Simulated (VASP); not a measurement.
# Ti (P6/mmm) in VASP: notebook

The runs below take Ti through single point, with PBEsol.

Program: VASP 6.6.1. These are calculated values, not measurements. Logs are shortened: lines on timing, memory, paths and dates and some standing lists are left out, and cuts for length are marked.

## 1. The cell of the first run

Symmetry: P6/mmm, No. 191, hexagonal system. The conventional cell has a = 4.600 Å, b = 4.600 Å, c = 2.820 Å, α = 90.00°, β = 90.00°, γ = 120.00°. Within 3.7 Å of Ti (site symmetry 6/mmm) lie 14 Ti at 2.82 to 3.01 Å. Within 3.5 Å of Ti (site symmetry -6m2) lie 11 Ti at 2.66 to 3.01 Å.

This isn't the form of Ti at room conditions, which is hcp.

## 2. Single point, PBEsol

INCAR reads:

```
SYSTEM = Ti
ALGO = Normal ; EDIFF = 1E-6
ENCUT = 500 ; GGA = PS
GGA_COMPAT = .False. ; ISIF = 2
ISMEAR = 1 ; LASPH = .True.
LCHARG = .False. ; LREAL = .False.
LWAVE = .False. ; NBANDS = 25
NELM = 120 ; PREC = Accurate
SIGMA = 0.05
```

KPOINTS reads:

```
k-points
0
Gamma
  7 7 10
  0 0 0
```

POSCAR reads:

```
Ti
1.0
    4.6000000000      0.0000000000      0.0000000000
   -2.3000000000      3.9837168600      0.0000000000
    0.0000000000      0.0000000000      2.8200000000
Ti
3
Direct
    0.0000000000      0.0000000000      0.0000000000
    0.3333333333      0.6666666667      0.5000000000
    0.6666666667      0.3333333333      0.5000000000
```

Potentials or basis: VASP PAW PBE potentials, release 64 (Ti_sv).

The run is started by

```sh
$ cat potpaw_PBE.64/Ti_sv/POTCAR > POTCAR
$ mpirun -np 1 vasp_std > vasp.out
```

OUTCAR:

```text
SYSTEM = Ti
   EDIFF = 1E-6
   ENCUT = 500
   GGA = PS
   ISIF = 2
   ISMEAR = 1
   LASPH = .True.
   LREAL = .False.
   NELM = 120
   PREC = Accurate

 ion  position               nearest neighbor table
   1  0.000  0.000  0.000-
   2  0.333  0.667  0.500-   3 2.66   3 2.66   3 2.66
   3  0.667  0.333  0.500-   2 2.66   2 2.66   2 2.66

  LATTYP: Found a hexagonal cell.
 ALAT       =     4.6000000000
 C/A-ratio  =     0.6130434783

  Lattice vectors:

 A1 = (   4.6000000000,   0.0000000000,   0.0000000000)
 A2 = (  -2.3000000000,   3.9837168600,   0.0000000000)
 A3 = (   0.0000000000,   0.0000000000,   2.8200000000)

Analysis of symmetry for initial positions (statically):
=====================================================================
 Subroutine PRICEL returns:
 Original cell was already a primitive cell.

 Routine SETGRP: Setting up the symmetry group for a
 hexagonal supercell.

 Subroutine GETGRP returns: Found 24 space group operations
 (whereof 24 operations were pure point group operations)
 out of a pool of 24 trial point group operations.

The static configuration has the point symmetry D_6h.

Analysis of symmetry for dynamics (positions and initial velocities):
=====================================================================
 Subroutine PRICEL returns:
 Original cell was already a primitive cell.

 Routine SETGRP: Setting up the symmetry group for a
 hexagonal supercell.

 Subroutine GETGRP returns: Found 24 space group operations
 (whereof 24 operations were pure point group operations)
 out of a pool of 24 trial point group operations.

The dynamic configuration has the point symmetry D_6h.

 Subroutine INISYM returns: Found 24 space group operations
 (whereof 24 operations are pure point group operations),
 and found     1 'primitive' translations

----------------------------------------------------------------------------------------

                                     Primitive cell

  volume of cell :      51.6768

  direct lattice vectors                    reciprocal lattice vectors
     4.600000000  0.000000000  0.000000000     0.217391304  0.125510928  0.000000000
    -2.300000000  3.983716860  0.000000000     0.000000000  0.251021856  0.000000000
     0.000000000  0.000000000  2.820000000     0.000000000  0.000000000  0.354609929

  length of vectors
     4.600000000  4.600000002  2.820000000     0.251021856  0.251021856  0.354609929

  position of ions in fractional coordinates (direct lattice)
     0.000000000  0.000000000  0.000000000
     0.333333333  0.666666667  0.500000000
     0.666666667  0.333333333  0.500000000

  ion indices of the primitive-cell ions
   primitive index   ion index
                 1           1
                 2           2
                 3           3

----------------------------------------------------------------------------------------

 KPOINTS: k-points

Automatic generation of k-mesh.
 Grid dimensions read from file:
 generate k-points for:    7    7   10

 Generating k-lattice:

  Cartesian coordinates                     Fractional coordinates (reciprocal lattice)
     0.031055901  0.017930133  0.000000000     0.142857143  0.000000000  0.000000000
     0.000000000  0.035860265  0.000000000     0.000000000  0.142857143  0.000000000
     0.000000000  0.000000000  0.035460993     0.000000000  0.000000000  0.100000000

  Length of vectors
     0.035860265  0.035860265  0.035460993

  Shift w.r.t. Gamma in fractional coordinates (k-lattice)
     0.000000000  0.000000000  0.000000000

 Subroutine IBZKPT returns following result:
 ===========================================

 Found     48 irreducible k-points:

 Following reciprocal coordinates:
            Coordinates               Weight
  0.000000  0.000000  0.000000      1.000000
  0.142857 -0.000000  0.000000      6.000000
  0.285714 -0.000000  0.000000      6.000000
  0.428571 -0.000000  0.000000      6.000000
  0.142857  0.142857  0.000000      6.000000
  0.285714  0.142857  0.000000     12.000000
[... 16 lines left out ...]
  0.428571  0.142857  0.200000     12.000000
  0.285714  0.285714  0.200000     12.000000
 [... further k-points ...]
   k-points           NKPTS =     48   k-points in BZ     NKDIM =     48   number of bands    NBANDS=     25
   number of dos      NEDOS =    301   number of ions     NIONS =      3
   total plane-waves  NPLWV =  31104
   dimension x,y,z NGX =    36 NGY =   36 NGZ =   24
   dimension x,y,z NGXF=    72 NGYF=   72 NGZF=   48
   ions per type =               3
   NGX,Y,Z   is equivalent  to a cutoff of  13.01, 13.01, 14.15 a.u.
   NGXF,Y,Z  is equivalent  to a cutoff of  26.02, 26.02, 28.30 a.u.
 SYSTEM =  Ti
   PREC   = accura    normal or accurate (medium, high low for compatibility)
   ISTART =      0    job   : 0-new  1-cont  2-samecut
   ICHARG =      2    charge: 1-file 2-atom 10-const
   ISPIN  =      1    spin polarized calculation?
   LNONCOLLINEAR =      F non collinear calculations
   LSORBIT =      F    spin-orbit coupling
   LASPH  =      T    aspherical Exc in radial PAW
   ENCUT  =  500.0 eV  36.75 Ry    6.06 a.u.   8.39  8.39  5.14*2*pi/ulx,y,z
   NELM   =    120;   NELMIN=  2; NELMDL= -5     # of ELM steps
   EDIFF  = 0.1E-05   stopping-criterion for ELM
   LREAL  =      F    real-space projection
   EDIFFG = 0.1E-04   stopping-criterion for IOM
   NSW    =      0    number of steps for IOM
   IBRION =     -1    ionic relax: 0-MD 1-quasi-New 2-CG
   NFREE  =      0    steps in history (QN), initial steepest desc. (CG)
   ISIF   =      2    stress and relaxation
   ISYM   =      2    0-nonsym 1-usesym 2-fastsym
   POTIM  = 0.5000    time-step for ionic-motion
   TEBEG  =    0.0;   TEEND  =   0.0 temperature during run
   PSTRESS=    0.0 pullay stress
   NELECT =      36.0000    total number of electrons
   NUPDOWN=      -1.0000    fix difference up-down
   EMIN   =  10.00;   EMAX   =-10.00  energy-range for DOS
   EFERMI =   0.00;   METHOD = LEGACY
   ISMEAR =     1;   SIGMA  =   0.05  broadening in eV -4-tet -1-fermi 0-gaus
   EFERMI_NEDOS =   21; number of points for ismear=-14 and -15
   IALGO  =     38    algorithm
   IMIX   =      4    mixing-type and parameters
     AMIX     =   0.40;   BMIX     =  1.00
     AMIX_MAG =   1.60;   BMIX_MAG =  1.00
  volume/ion in A,a.u.               =      17.23       116.24
  Fermi-wavevector in a.u.,A,eV,Ry     =   1.451255  2.742475 28.655807  2.106142
  Thomas-Fermi vector in A             =   2.568774
   LORBIT       =      0    0 simple, 1 ext, 2 COOP (PROOUT), +10 PAW based schemes
   GGA     = PS    functional components
   LHFCALC =     F    Hartree Fock is set to
   AEXX    =    0.0000 exact exchange contribution
   IVDW    =     0    specifies the selected vdW correction
   LEPSILON=     F    determine dielectric tensor
   LRPA    =     F    only Hartree local field effects (RPA)
 non-spin polarized calculation
 Methfessel and Paxton  Order N= 1 SIGMA  =   0.05
  energy-cutoff  :      500.00
  volume of cell :       51.68
 maximum number of plane-waves:      1342
 NGX is ok and might be reduce to    36

 number of electron      35.9999981 magnetization

 Free energy of the ion-electron system (eV)
  ---------------------------------------------------
  ext. energy  EPLUGINS =         0.00000000
  ---------------------------------------------------
  free energy    TOTEN  =       -25.02008758 eV

  energy without entropy =      -25.02005456  energy(sigma->0) =      -25.02007657

 E-fermi :   8.1710     XC(G=0): -11.6750

 val. band max:        8.1661961799   @ k =   0.2857  -0.0000   0.1000
 cond. band min:       8.1782697586   @ k =   0.2857   0.1429   0.0000
 fundamental gap:      0.0120735787
 Fermi energy:         8.1710213590

 k-point     1 :       0.0000    0.0000    0.0000
  band No.  band energies     occupation
      1     -48.4931      2.00000
      2     -48.2214      2.00000
      3     -48.0629      2.00000
      4     -24.9073      2.00000
      5     -24.9073      2.00000
      6     -24.7781      2.00000
[... 17 lines left out ...]
     24      10.0309      0.00000
     25      10.1310      0.00000

 k-point     2 :       0.1429   -0.0000    0.0000
  band No.  band energies     occupation
      1     -48.4907      2.00000
      2     -48.2165      2.00000
      3     -48.0705      2.00000
      4     -24.9524      2.00000
      5     -24.9366      2.00000
      6     -24.7321      2.00000
[... 17 lines left out ...]
     24       9.7817      0.00000
     25      10.4982      0.00000

 k-point     3 :       0.2857   -0.0000    0.0000
  band No.  band energies     occupation
      1     -48.4856      2.00000
      2     -48.2017      2.00000
      3     -48.0910      2.00000
      4     -25.0146      2.00000
      5     -24.9370      2.00000
      6     -24.6677      2.00000
[... 17 lines left out ...]
     24      10.0500      0.00000
     25      10.9410      0.00000

 k-point     4 :       0.4286   -0.0000    0.0000
  band No.  band energies     occupation
      1     -48.4817      2.00000
      2     -48.1824      2.00000
      3     -48.1147      2.00000
      4     -25.0512      2.00000
      5     -24.8925      2.00000
      6     -24.6446      2.00000
[... 17 lines left out ...]
     24      10.4642      0.00000
     25      10.6176      0.00000

 k-point     5 :       0.1429    0.1429    0.0000
  band No.  band energies     occupation
      1     -48.4870      2.00000
      2     -48.2064      2.00000
      3     -48.0847      2.00000
      4     -24.9716      2.00000
      5     -24.9711      2.00000
      6     -24.6995      2.00000
[... 17 lines left out ...]
     24       9.9092      0.00000
     25      10.8487      0.00000

 k-point     6 :       0.2857    0.1429    0.0000
  band No.  band energies     occupation
      1     -48.4826      2.00000
      2     -48.1874      2.00000
      3     -48.1087      2.00000
      4     -25.0104      2.00000
      5     -24.9372      2.00000
      6     -24.7078      2.00000
[... 17 lines left out ...]
     24      10.3715      0.00000
     25      10.6352      0.00000
[... 393 lines left out ...]
 k-point    21 :       0.1429    0.1429    0.2000
  band No.  band energies     occupation
      1     -48.4650      2.00000
      2     -48.1881      2.00000
      3     -48.0652      2.00000
      4     -24.9359      2.00000
      5     -24.9233      2.00000
      6     -24.7142      2.00000
[... 17 lines left out ...]
     24       9.8938      0.00000
     25      10.9211      0.00000

 k-point    22 :       0.2857    0.1429    0.2000
  band No.  band energies     occupation
      1     -48.4621      2.00000
      2     -48.1678      2.00000
      3     -48.0890      2.00000
      4     -24.9627      2.00000
      5     -24.9113      2.00000
      6     -24.7470      2.00000
[... 17 lines left out ...]
     24      10.3118      0.00000
     25      10.6228      0.00000

 k-point    23 :       0.4286    0.1429    0.2000
  band No.  band energies     occupation
      1     -48.4609      2.00000
      2     -48.1521      2.00000
      3     -48.1061      2.00000
      4     -24.9745      2.00000
      5     -24.8826      2.00000
      6     -24.7847      2.00000
[... 17 lines left out ...]
     24      10.4673      0.00000
     25      10.8073      0.00000

 k-point    24 :       0.2857    0.2857    0.2000
  band No.  band energies     occupation
      1     -48.4607      2.00000
      2     -48.1449      2.00000
      3     -48.1136      2.00000
      4     -24.9217      2.00000
      5     -24.9125      2.00000
      6     -24.8305      2.00000
[... 17 lines left out ...]
     24      10.6602      0.00000
     25      10.7371      0.00000

 [... further k-points ...]

------------------------ aborting loop because EDIFF is reached ----------------------------------------

  FORCE on cell =-STRESS in cart. coord.  units (eV):
  Direction    XX          YY          ZZ          XY          YZ          ZX
  --------------------------------------------------------------------------------------
  -------------------------------------------------------------------------------------
  Total       -1.8352038     -1.8352038     -1.3363843      0.0000000      0.0000000     -0.0000000
  in kB      -56.8983258    -56.8983259    -41.4330171      0.0000000      0.0000000     -0.0000000
  external PRESSURE =     -51.7432229 kB  Pullay stress =       0.0000000 kB

 VOLUME and BASIS-vectors are now :
 -----------------------------------------------------------------------------
  energy-cutoff  :      500.00
  volume of cell :       51.68
      direct lattice vectors                 reciprocal lattice vectors
     4.600000000  0.000000000  0.000000000     0.217391304  0.125510928  0.000000000
    -2.300000000  3.983716860  0.000000000     0.000000000  0.251021856  0.000000000
     0.000000000  0.000000000  2.820000000     0.000000000  0.000000000  0.354609929

 POSITION                                       TOTAL-FORCE (eV/Angst)
 -----------------------------------------------------------------------------------
      0.00000      0.00000      0.00000         0.000000      0.000000     -0.000000
     -0.00000      2.65581      1.41000         0.000000      0.000000      0.000000
      2.30000      1.32791      1.41000        -0.000000      0.000000     -0.000000
 -----------------------------------------------------------------------------------
    total drift:                                0.000000      0.000000     -0.000000

  FREE ENERGIE OF THE ION-ELECTRON SYSTEM (eV)
  ---------------------------------------------------
  free  energy   TOTEN  =       -25.0200875764 eV

  energy  without entropy=      -25.0200545553  energy(sigma->0) =      -25.02007657
```

Run time: 53 s. Hardware: 1 thread of Intel Xeon (Emerald Rapids), shared host; peak memory 0.2 GiB.

Results:

- Free energy: -25.0201 eV
- Pressure: -5.2 GPa
- Band gap on the k mesh: zero (bands 18 and 19 overlap by 0.23 eV)

Stress tensor (GPa, compression positive):
```
-5.69  0.00  0.00
 0.00 -5.69  0.00
 0.00  0.00 -4.14
```

Caveat: the cell stands under tension; the PAW data sets were made with another functional, which shifts forces and pressure a little.

## 3. Single point, PBEsol

INCAR reads:

```
SYSTEM = Ti
  ALGO = Normal
  EDIFF = 1E-6
  ENCUT = 500
  GGA = PS
  GGA_COMPAT = .False.
  ISIF = 2
  ISMEAR = 1
  LASPH = .True.
  LCHARG = .True.
  LELF = .True.
  LREAL = .False.
  LVHAR = .True.
  LWAVE = .False.
  NBANDS = 25
  NELM = 120
  PREC = Accurate
  SIGMA = 0.1
```

KPOINTS is that of step 2.

POSCAR is that of step 2.

Potentials or basis: VASP PAW PBE potentials, release 64 (Ti_sv).

The run is started by

```sh
$ cat potpaw_PBE.64/Ti_sv/POTCAR > POTCAR
$ mpirun -np 1 vasp_std > vasp.out
```

Run time: 48 s. Hardware: 1 thread of Intel Xeon 8481C, shared host; peak memory 0.2 GiB.

Results (log left out):

| Quantity | Value |
| --- | --- |
| Free energy | -25.0197 eV |
| Pressure | -5.2 GPa |
| Band gap on the k mesh | zero (bands 18 and 19 overlap by 0.23 eV) |

Stress tensor (GPa, compression positive):
```
-5.73  0.00  0.00
 0.00 -5.73  0.00
 0.00  0.00 -4.01
```

Levels at points of the mesh, in eV from the Fermi level:
```
           k point  band 14  band 15  band 16  band 17  band 18  band 19  band 20  band 21  band 22  band 23
(0.00, 0.00, 0.00)    -1.92    -0.72    -0.72    -0.62    -0.62    -0.08     0.62     1.27     1.27     1.85
(0.00, 0.00, 0.50)    -2.06    -2.06    -1.68    -1.60    -1.60     1.02     1.02     1.24     1.24     2.90
```

Caveat: the cell stands under tension; the PAW data sets were made with another functional, which shifts forces and pressure a little.

## 4. Single point, PBEsol

INCAR reads:

```
SYSTEM = Ti
PREC = Accurate
ENCUT = 500
EDIFF = 1E-6
ISMEAR = 1
SIGMA = 0.025
LREAL = .False.
LASPH = .True.
NELM = 120
ALGO = Normal
ISIF = 2
LWAVE = .False.
LCHARG = .False.
GGA = PS
NBANDS = 25
GGA_COMPAT = .False.
```

KPOINTS reads:

```
Automatic mesh
0
Gamma
  7 7 10
  0 0 0
```

POSCAR is that of step 3.

The run is started by

```sh
$ cat potpaw_PBE.64/Ti_sv/POTCAR > POTCAR
$ mpirun -np 1 vasp_std > vasp.out
```

It took 52 s on 1 thread of Intel Xeon (Emerald Rapids), shared host; peak memory 0.2 GiB.

Results (log left out):

| Property | Result |
| --- | --- |
| Free energy | -25.0199 eV |
| Pressure | -5.2 GPa |
| Band gap on the k mesh | zero (bands 18 and 19 overlap by 0.23 eV) |

Stress tensor (GPa, compression positive):
```
-5.67  0.00  0.00
 0.00 -5.67  0.00
 0.00  0.00 -4.17
```

Levels at points of the mesh, in eV from the Fermi level:
```
           k point  band 14  band 15  band 16  band 17  band 18  band 19  band 20  band 21  band 22  band 23
(0.00, 0.00, 0.00)    -1.92    -0.72    -0.72    -0.61    -0.61    -0.08     0.62     1.27     1.27     1.85
(0.00, 0.00, 0.50)    -2.05    -2.05    -1.68    -1.59    -1.59     1.02     1.02     1.25     1.25     2.91
```

Caveat: the cell stands under tension; the PAW data sets were made with another functional, which shifts forces and pressure a little.

## 5. The runs side by side

```csv
smearing,gap on the mesh (eV),pressure (GPa)
methfessel-paxton 0.05 eV,none,-5.2
methfessel-paxton 0.1 eV,none,-5.2
methfessel-paxton 0.025 eV,none,-5.2
```

Alike in all rows: task single point; level PBEsol; potentials or basis VASP PAW PBE potentials, release 64 (Ti_sv); no spin polarisation; cell as given; k mesh 7 × 7 × 10; cutoff (eV) 500.

Caveats: the cell stands under tension; the PAW data sets were made with another functional, which shifts forces and pressure a little.

Total energies depend on the potentials used, so only differences within one code and one set of settings carry meaning.
